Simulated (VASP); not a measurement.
# SiO2 in VASP: notebook

Runs on SiO2. Level: LDA. Tasks: single point.

All numbers are computed with VASP 6.6.1; they aren't measurements. Logs are shortened: lines on timing, memory, paths and dates and some standing lists are left out, and cuts for length are marked.

**1. The cell of the first run**

The typed cell holds 12 atoms: a = 4.946 Å, b = 4.947 Å, c = 6.877 Å, α = 90.00°, β = 90.00°, γ = 90.00°.

**2. Single point, LDA**

File INCAR:

```
PREC = Accurate
ENCUT = 600
EDIFF = 1E-6
ISMEAR = 0
SIGMA = 0.05
LREAL = False
LASPH = True
NELM = 120
ALGO = Normal
ISIF = 2
LWAVE = False
LCHARG = False
NBANDS = 44
GGA_COMPAT = False
```

File KPOINTS:

```
Automatic mesh
0
Gamma
  4 4 4
```

File POSCAR:

```
SiO2
1.0
    4.9460818798      0.0000089983     -0.0000179706
    0.0000089983      4.9466066929     -0.0000322844
   -0.0000249847     -0.0000448855      6.8766349269
Si O
4 8
Direct
    0.3041181212      0.3039743867      0.0000008610
    0.1958846586      0.8039739194      0.2499848864
    0.6958844128      0.6960267286      0.5000088657
    0.8041188634      0.1960281724      0.7500051891
    0.2378025940      0.1125417143      0.1829977543
    0.3871821352      0.7370826496      0.4329642584
    0.7621671318      0.8874615323      0.6830136023
    0.6128441262      0.2629416268      0.9329950022
    0.7378061706      0.3874619740      0.5670050123
    0.8871837396      0.7629163444      0.3170322936
    0.2621655560      0.6125400468      0.0669803051
    0.1128424905      0.2370509042      0.8170119699
```

Potentials or basis: VASP PAW LDA potentials, release 64 (Si, O).

The run is started by

```sh
$ cat potpaw_LDA.64/Si/POTCAR potpaw_LDA.64/O/POTCAR > POTCAR
$ mpirun -np 1 vasp_std > vasp.out
```

OUTCAR:

```text
PREC = Accurate
   ENCUT = 600
   EDIFF = 1E-6
   ISMEAR = 0
   LREAL = False
   LASPH = True
   NELM = 120
   ISIF = 2

 ion  position               nearest neighbor table
   1  0.304  0.304  0.000-  11 1.61   8 1.61   5 1.61  12 1.61   4 3.06   4 3.06   2 3.06   2 3.06

   2  0.196  0.804  0.250-   5 1.61  10 1.61  11 1.61   6 1.61   3 3.06   3 3.06   1 3.06   1 3.06

   3  0.696  0.696  0.500-   9 1.61   6 1.61   7 1.61  10 1.61   2 3.06   2 3.06   4 3.06   4 3.06

   4  0.804  0.196  0.750-   7 1.61  12 1.61   9 1.61   8 1.61   1 3.06   1 3.06   3 3.06   3 3.06

   5  0.238  0.113  0.183-   2 1.61   1 1.61
   6  0.387  0.737  0.433-   3 1.61   2 1.61
   7  0.762  0.887  0.683-   4 1.61   3 1.61
   8  0.613  0.263  0.933-   1 1.61   4 1.61
   9  0.738  0.387  0.567-   3 1.61   4 1.61
  10  0.887  0.763  0.317-   2 1.61   3 1.61
  11  0.262  0.613  0.067-   1 1.61   2 1.61
  12  0.113  0.237  0.817-   4 1.61   1 1.61

  LATTYP: Found a simple orthorhombic cell.
 ALAT       =     4.9460818798
 B/A-ratio  =     1.0001061069
 C/A-ratio  =     1.3903196700

  Lattice vectors:

 A1 = (  -4.9460818798,  -0.0000089983,   0.0000179706)
 A2 = (  -0.0000089983,  -4.9466066929,   0.0000322844)
 A3 = (  -0.0000249847,  -0.0000448855,   6.8766349269)

Analysis of symmetry for initial positions (statically):
=====================================================================
 Subroutine PRICEL returns:
 Original cell was already a primitive cell.

 Routine SETGRP: Setting up the symmetry group for a
 simple orthorhombic supercell.

 Subroutine GETGRP returns: Found  1 space group operations
 (whereof  1 operations were pure point group operations)
 out of a pool of  8 trial point group operations.

The static configuration has the point symmetry C_1 .

Analysis of symmetry for dynamics (positions and initial velocities):
=====================================================================
 Subroutine PRICEL returns:
 Original cell was already a primitive cell.

 Routine SETGRP: Setting up the symmetry group for a
 simple orthorhombic supercell.

 Subroutine GETGRP returns: Found  1 space group operations
 (whereof  1 operations were pure point group operations)
 out of a pool of  8 trial point group operations.

The dynamic configuration has the point symmetry C_1 .

 Subroutine INISYM returns: Found  1 space group operations
 (whereof  1 operations are pure point group operations),
 and found     1 'primitive' translations

----------------------------------------------------------------------------------------

                                     Primitive cell

  volume of cell :     168.2460

  direct lattice vectors                    reciprocal lattice vectors
     4.946081880  0.000008998 -0.000017971     0.202180236 -0.000000368  0.000000735
     0.000008998  4.946606693 -0.000032284    -0.000000368  0.202158785  0.000001320
    -0.000024985 -0.000044886  6.876634927     0.000000528  0.000000949  0.145419963

  length of vectors
     4.946081880  4.946606693  6.876634927     0.202180236  0.202158785  0.145419964

  position of ions in fractional coordinates (direct lattice)
     0.304118121  0.303974387  0.000000861
     0.195884659  0.803973919  0.249984886
     0.695884413  0.696026729  0.500008866
     0.804118863  0.196028172  0.750005189
     0.237802594  0.112541714  0.182997754
     0.387182135  0.737082650  0.432964258
     0.762167132  0.887461532  0.683013602
     0.612844126  0.262941627  0.932995002
     0.737806171  0.387461974  0.567005012
     0.887183740  0.762916344  0.317032294
     0.262165556  0.612540047  0.066980305
     0.112842491  0.237050904  0.817011970

  ion indices of the primitive-cell ions
   primitive index   ion index
                 1           1
                 2           2
                 3           3
                 4           4
                 5           5
                 6           6
                 7           7
                 8           8
                 9           9
                10          10
                11          11
                12          12

----------------------------------------------------------------------------------------

 KPOINTS: Automatic mesh

Automatic generation of k-mesh.
 Grid dimensions read from file:
 generate k-points for:    4    4    4

 Generating k-lattice:

  Cartesian coordinates                     Fractional coordinates (reciprocal lattice)
     0.050545059 -0.000000092  0.000000184     0.250000000  0.000000000  0.000000000
    -0.000000092  0.050539696  0.000000330     0.000000000  0.250000000  0.000000000
     0.000000132  0.000000237  0.036354991     0.000000000  0.000000000  0.250000000

  Length of vectors
     0.050545059  0.050539696  0.036354991

  Shift w.r.t. Gamma in fractional coordinates (k-lattice)
     0.000000000  0.000000000  0.000000000

 Subroutine IBZKPT returns following result:
 ===========================================

 Found     36 irreducible k-points:

 Following reciprocal coordinates:
            Coordinates               Weight
  0.000000  0.000000  0.000000      1.000000
  0.250000 -0.000000  0.000000      2.000000
  0.500000 -0.000000  0.000000      1.000000
  0.000000  0.250000  0.000000      2.000000
  0.250000  0.250000 -0.000000      2.000000
  0.250000 -0.250000  0.000000      2.000000
[... 16 lines left out ...]
 -0.000000 -0.250000  0.250000      2.000000
  0.250000 -0.250000  0.250000      2.000000
 [... further k-points ...]
   k-points           NKPTS =     36   k-points in BZ     NKDIM =     36   number of bands    NBANDS=     44
   number of dos      NEDOS =    301   number of ions     NIONS =     12
   total plane-waves  NPLWV =  89600
   dimension x,y,z NGX =    40 NGY =   40 NGZ =   56
   dimension x,y,z NGXF=    80 NGYF=   80 NGZF=  112
   ions per type =               4   8
   NGX,Y,Z   is equivalent  to a cutoff of  13.44, 13.44, 13.54 a.u.
   NGXF,Y,Z  is equivalent  to a cutoff of  26.89, 26.89, 27.08 a.u.
 SYSTEM =  unknown system
   PREC   = accura    normal or accurate (medium, high low for compatibility)
   ISTART =      0    job   : 0-new  1-cont  2-samecut
   ICHARG =      2    charge: 1-file 2-atom 10-const
   ISPIN  =      1    spin polarized calculation?
   LNONCOLLINEAR =      F non collinear calculations
   LSORBIT =      F    spin-orbit coupling
   LASPH  =      T    aspherical Exc in radial PAW
   ENCUT  =  600.0 eV  44.10 Ry    6.64 a.u.   9.88  9.88 13.73*2*pi/ulx,y,z
   NELM   =    120;   NELMIN=  2; NELMDL= -5     # of ELM steps
   EDIFF  = 0.1E-05   stopping-criterion for ELM
   LREAL  =      F    real-space projection
   EDIFFG = 0.1E-04   stopping-criterion for IOM
   NSW    =      0    number of steps for IOM
   IBRION =     -1    ionic relax: 0-MD 1-quasi-New 2-CG
   NFREE  =      0    steps in history (QN), initial steepest desc. (CG)
   ISIF   =      2    stress and relaxation
   ISYM   =      2    0-nonsym 1-usesym 2-fastsym
   POTIM  = 0.5000    time-step for ionic-motion
   TEBEG  =    0.0;   TEEND  =   0.0 temperature during run
   PSTRESS=    0.0 pullay stress
   NELECT =      64.0000    total number of electrons
   NUPDOWN=      -1.0000    fix difference up-down
   EMIN   =  10.00;   EMAX   =-10.00  energy-range for DOS
   EFERMI =   0.00;   METHOD = LEGACY
   ISMEAR =     0;   SIGMA  =   0.05  broadening in eV -4-tet -1-fermi 0-gaus
   EFERMI_NEDOS =   21; number of points for ismear=-14 and -15
   IALGO  =     38    algorithm
   IMIX   =      4    mixing-type and parameters
     AMIX     =   0.40;   BMIX     =  1.00
     AMIX_MAG =   1.60;   BMIX_MAG =  1.00
  volume/ion in A,a.u.               =      14.02        94.61
  Fermi-wavevector in a.u.,A,eV,Ry     =   1.186187  2.241569 19.143946  1.407040
  Thomas-Fermi vector in A             =   2.322365
   LORBIT       =      0    0 simple, 1 ext, 2 COOP (PROOUT), +10 PAW based schemes
   GGA     = CA    functional components
   LHFCALC =     F    Hartree Fock is set to
   AEXX    =    0.0000 exact exchange contribution
   IVDW    =     0    specifies the selected vdW correction
   LEPSILON=     F    determine dielectric tensor
   LRPA    =     F    only Hartree local field effects (RPA)
 non-spin polarized calculation
 Gauss-broadening in eV      SIGMA  =   0.05
  energy-cutoff  :      600.00
  volume of cell :      168.25
 maximum number of plane-waves:      5652
 NGX is ok and might be reduce to    40
   NGX = 19   NGY = 19   NGZ = 27

 number of electron      63.9999987 magnetization

 Free energy of the ion-electron system (eV)
  ---------------------------------------------------
  ext. energy  EPLUGINS =         0.00000000
  ---------------------------------------------------
  free energy    TOTEN  =      -103.78047723 eV

  energy without entropy =     -103.78047723  energy(sigma->0) =     -103.78047723

 E-fermi :   0.3126     XC(G=0):  -9.1162

 val. band max:        0.0210857585   @ k =   0.0000   0.0000   0.0000
 cond. band min:       5.5741745612   @ k =   0.0000   0.0000   0.0000
 fundamental gap:      5.5530888027
 Fermi energy:         0.3125599957

 k-point     1 :       0.0000    0.0000    0.0000
  band No.  band energies     occupation
      1     -19.2513      2.00000
      2     -18.3054      2.00000
      3     -18.3052      2.00000
      4     -17.0797      2.00000
      5     -17.0259      2.00000
      6     -17.0186      2.00000
[... 36 lines left out ...]
     43      11.2986      0.00000
     44      11.4558      0.00000
[... 1040 lines left out ...]
      4     -17.5086      2.00000
      5     -17.0816      2.00000
      6     -17.0626      2.00000
[... 36 lines left out ...]
     43      10.8736      0.00000
     44      11.3127      0.00000

 [... further k-points ...]

------------------------ aborting loop because EDIFF is reached ----------------------------------------

  FORCE on cell =-STRESS in cart. coord.  units (eV):
  Direction    XX          YY          ZZ          XY          YZ          ZX
  --------------------------------------------------------------------------------------
  -------------------------------------------------------------------------------------
  Total        0.3435246      0.3473288      0.2730212     -0.0000728      0.0009836      0.0007414
  in kB        3.2713253      3.3075521      2.5999337     -0.0006932      0.0093666      0.0070599
  external PRESSURE =       3.0596037 kB  Pullay stress =       0.0000000 kB

 VOLUME and BASIS-vectors are now :
 -----------------------------------------------------------------------------
  energy-cutoff  :      600.00
  volume of cell :      168.25
      direct lattice vectors                 reciprocal lattice vectors
     4.946081880  0.000008998 -0.000017971     0.202180236 -0.000000368  0.000000735
     0.000008998  4.946606693 -0.000032284    -0.000000368  0.202158785  0.000001320
    -0.000024985 -0.000044886  6.876634927     0.000000528  0.000000949  0.145419963

 POSITION                                       TOTAL-FORCE (eV/Angst)
 -----------------------------------------------------------------------------------
      1.50420      1.50364     -0.00001         0.020459      0.019539     -0.000304
      0.96886      3.97693      1.71903        -0.020652      0.020348      0.000987
      3.44190      3.44295      3.43834        -0.020098     -0.020301     -0.000230
      3.97722      0.96965      5.15749         0.019732     -0.020404     -0.000837
      1.17619      0.55669      1.25840        -0.002193      0.015347      0.015482
      1.91503      3.64604      2.97731        -0.015101     -0.002301      0.015349
      3.76973      4.38990      4.69679         0.002410     -0.014810      0.015805
      3.03116      1.30063      6.41585         0.014918      0.001935      0.015210
      3.64924      1.91660      3.89906        -0.002232     -0.015457     -0.015195
      4.38808      3.77384      2.18007        -0.015064      0.002224     -0.015651
      1.29670      3.02999      0.46057         0.002382      0.015641     -0.015501
      0.55811      1.17256      5.61828         0.015439     -0.001761     -0.015113
 -----------------------------------------------------------------------------------
    total drift:                                0.000024      0.000015      0.000015

  FREE ENERGIE OF THE ION-ELECTRON SYSTEM (eV)
  ---------------------------------------------------
  free  energy   TOTEN  =      -103.7804772316 eV

  energy  without entropy=     -103.7804772316  energy(sigma->0) =     -103.78047723
```

Run time: 4.9 min. Hardware: 1 thread of AMD EPYC 9755, shared host; peak memory 0.34 GiB.

Results:

* Free energy: -103.7805 eV
* Pressure: 0.3 GPa
* Largest force: 0.029 eV/Å
* Band gap on the k mesh: 5.55 eV

Forces in eV/Å, atoms in the order of the input:
```
Si   0.020  0.020  0.000
Si  -0.021  0.020  0.001
Si  -0.020 -0.020  0.000
Si   0.020 -0.020 -0.001
O   -0.002  0.015  0.015
O   -0.015 -0.002  0.015
O    0.002 -0.015  0.016
O    0.015  0.002  0.015
O   -0.002 -0.015 -0.015
O   -0.015  0.002 -0.016
O    0.002  0.016 -0.016
O    0.015 -0.002 -0.015
```

Levels at points of the mesh, in eV from the valence-band top:
| k point | band 30 | band 31 | band 32 | band 33 | band 34 | band 35 |
| --- | --- | --- | --- | --- | --- | --- |
| (0.00, 0.00, 0.00) | -0.31 | -0.31 | 0.00 | 5.55 | 8.61 | 8.61 |
| (0.50, 0.00, 0.00) | -0.66 | -0.50 | -0.50 | 7.62 | 7.62 | 9.02 |
| (0.00, 0.50, 0.00) | -0.66 | -0.50 | -0.50 | 7.61 | 7.62 | 9.02 |
| (0.50, 0.50, 0.00) | -0.60 | -0.54 | -0.54 | 8.54 | 8.54 | 8.69 |
| (0.00, 0.00, 0.50) | -0.55 | -0.40 | -0.40 | 6.83 | 6.83 | 9.17 |
| (0.50, 0.00, 0.50) | -0.94 | -0.18 | -0.18 | 8.00 | 8.00 | 8.77 |
| (0.00, 0.50, 0.50) | -0.94 | -0.18 | -0.18 | 8.00 | 8.00 | 8.77 |
| (0.50, 0.50, 0.50) | -0.61 | -0.61 | -0.61 | 9.04 | 9.04 | 9.04 |

**3. Single point, LDA (atom 8 moved 0.15 Å)**

File INCAR:

```
ALGO = Normal
EDIFF = 1E-6
ENCUT = 600
GGA = CA
GGA_COMPAT = F
ISIF = 2
ISMEAR = 0
LASPH = T
LCHARG = F
LREAL = F
LWAVE = F
NBANDS = 44
NELM = 120
PREC = Accurate
SIGMA = 0.05
```

File KPOINTS:

```
k-points
0
Gamma
  4 4 4
```

File POSCAR:

```
SiO2
1.0
    4.9508173212      0.0000000000      0.0000000000
    0.0000000000      4.9508173212      0.0000000000
    0.0000000000      0.0000000000      6.8831953470
Si O
4 8
Direct
    0.3024602617      0.3023472258     -0.0013753825
    0.1953238943      0.8023472258      0.2486246175
    0.6953238943      0.6952108584      0.4986246175
    0.8024602617      0.1952108584      0.7486246175
    0.2365354014      0.1105112150      0.1811850520
    0.3871599051      0.7364223655      0.4311850520
    0.7612487546      0.8870468692      0.6811850520
    0.6239193148      0.2757872131      0.9476896422
    0.7365354014      0.3870468692      0.5660641830
    0.8871599051      0.7611357187      0.3160641830
    0.2612487546      0.6105112150      0.0660641830
    0.1106242509      0.2364223655      0.8160641830
```

Potentials or basis: VASP PAW LDA potentials, release 64 (Si, O).

The run is started by

```sh
$ cat potpaw_LDA.64/Si/POTCAR potpaw_LDA.64/O/POTCAR > POTCAR
$ mpirun -np 1 vasp_std > vasp.out
```

Run time: 4 min. Hardware: 1 thread of AMD EPYC 9755, shared host; peak memory 0.33 GiB.

Results (log left out):

```yaml
Free_energy: -103.6563 eV
Pressure: -1.1 GPa
Largest_force: 1.921 eV/Å
Band_gap_on_the_k_mesh: 5.45 eV
```

Forces on the atoms (eV/Å):
```
Si   0.688  0.163  0.220
Si  -0.019  0.008 -0.169
Si  -0.084  0.015 -0.227
Si  -0.568  0.445  1.386
O   -0.072 -0.065  0.030
O    0.030 -0.011  0.100
O   -0.097  0.194  0.228
O   -0.001 -0.694 -1.792
O   -0.071 -0.133  0.161
O   -0.063 -0.013  0.116
O   -0.180  0.156  0.048
O    0.436 -0.064 -0.101
```

Stress tensor (GPa, compression positive):
```
-1.40  0.20  0.88
 0.20  0.09 -0.66
 0.88 -0.66 -2.06
```

Levels at points of the mesh, in eV from the valence-band top:
```tsv
k point	band 30	band 31	band 32	band 33	band 34	band 35
(0.00, 0.00, 0.00)	-0.39	-0.33	0.00	5.45	8.50	8.60
(0.50, 0.00, 0.00)	-0.63	-0.61	-0.38	7.40	7.60	8.88
(0.00, 0.50, 0.00)	-0.67	-0.56	-0.51	7.39	7.59	8.90
(0.50, 0.50, 0.00)	-0.64	-0.52	-0.45	8.38	8.45	8.49
(0.00, 0.00, 0.50)	-0.55	-0.50	-0.31	6.62	6.85	8.95
(0.50, 0.00, 0.50)	-0.88	-0.24	-0.13	7.73	8.01	8.59
(0.00, 0.50, 0.50)	-0.88	-0.27	-0.17	7.68	7.97	8.69
(0.50, 0.50, 0.50)	-0.66	-0.60	-0.50	8.77	8.86	8.97
```

Caveat: the cell differs from its parent crystal (atom 8 moved 0.15 Å); forces of over 1 eV/Å act on the atoms, so gaps and moduli don't describe the material at rest.
